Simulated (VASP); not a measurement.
Set up this calculation in VASP 6.6.1, as the native input.

```
Task                   : single point
Functional             : PBE
Dispersion             : D3(BJ)
Potentials or basis    : VASP PAW PBE potentials, release 64 (C, W_sv)
Cutoff                 : 520 eV
k mesh                 : 5 × 5 × 1
Occupations            : gaussian, width 0.1 eV
Spin                   : no spin polarisation
Dipole correction      : yes
Further INCAR settings : LREAL = Auto; ALGO = Normal; EDIFF = 1e-06; NBANDS = 126
```

The structure of WC lies in POSCAR:

```
WC
1.0
    5.6653313018      0.0000000000      0.0000000000
    0.0000000000      5.8038113749      0.0000000000
    0.0000000000      0.0000000000     22.8639561044
C W
12 12
Direct
    0.2500000000      0.0000000000      0.3717641847
    0.2500000000      0.5000000000      0.3717641847
    0.7500000000      0.0000000000      0.3717641847
    0.7500000000      0.5000000000      0.3717641847
    0.2500000000      0.7500000000      0.4816805978
    0.2500000000      0.2500000000      0.4816805978
    0.7500000000      0.7500000000      0.4816805978
    0.7500000000      0.2500000000      0.4816805978
    0.2500000000      0.5000000000      0.5926159720
    0.2500000000      0.0000000000      0.5926159720
    0.7500000000      0.5000000000      0.5926159720
    0.7500000000      0.0000000000      0.5926159720
    0.0000000000      0.7500000000      0.4084029891
    0.0000000000      0.2500000000      0.4084029891
    0.5000000000      0.7500000000      0.4084029891
    0.5000000000      0.2500000000      0.4084029891
    0.0000000000      0.5000000000      0.5186836995
    0.0000000000      0.0000000000      0.5186836995
    0.5000000000      0.5000000000      0.5186836995
    0.5000000000      0.0000000000      0.5186836995
    0.0000000000      0.2500000000      0.6270413270
    0.0000000000      0.7500000000      0.6270413270
    0.5000000000      0.2500000000      0.6270413270
    0.5000000000      0.7500000000      0.6270413270
```

One way to write it, as run:

INCAR

```
SYSTEM = WC
PREC     = Accurate       ! precision mode
ENCUT    = 520            ! plane-wave cutoff, eV
EDIFF    = 1E-6           ! SCF threshold, eV
ISMEAR   = 0              ! smearing method
SIGMA    = 0.1            ! smearing width, eV
LREAL    = Auto         
LASPH    = .True.         ! aspherical terms in the spheres
NELM     = 100            ! most SCF steps
ALGO     = Normal         ! electronic algorithm
ISIF     = 2              ! what is computed and relaxed
LWAVE    = .False.        ! write WAVECAR
LCHARG   = .False.        ! write CHGCAR
LDIPOL   = .True.       
IDIPOL   = 3            
DIPOL    = 0.5 0.5 0.500
GGA      = PE             ! functional
IVDW     = 12             ! dispersion correction
NBANDS   = 126            ! bands
KPAR     = 4
```

KPOINTS

```
Automatic mesh
0
Gamma
  5 5 1
  0 0 0
```

Potentials or basis: VASP PAW PBE potentials, release 64 (C, W_sv).

Run with:

```bash
$ cat potpaw_PBE.64/C/POTCAR potpaw_PBE.64/W_sv/POTCAR > POTCAR
$ mpirun -np 4 vasp_std > vasp.out
```

Results of the run:

```json
{
  "Largest force": "2.554 eV/Å",
  "Band gap on the k mesh": "zero (bands 108 and 109 overlap by 0.79 eV)",
  "Dispersion energy per atom": "-0.320 eV"
}
```

Caveat: spin-orbit coupling is left out, which moves the levels of the heavy elements.

Run time: 14 min on 4 MPI ranks on Intel(R) Xeon(R) Platinum 8559C (Emerald Rapids), on a shared host, peak memory 1 GiB a rank.
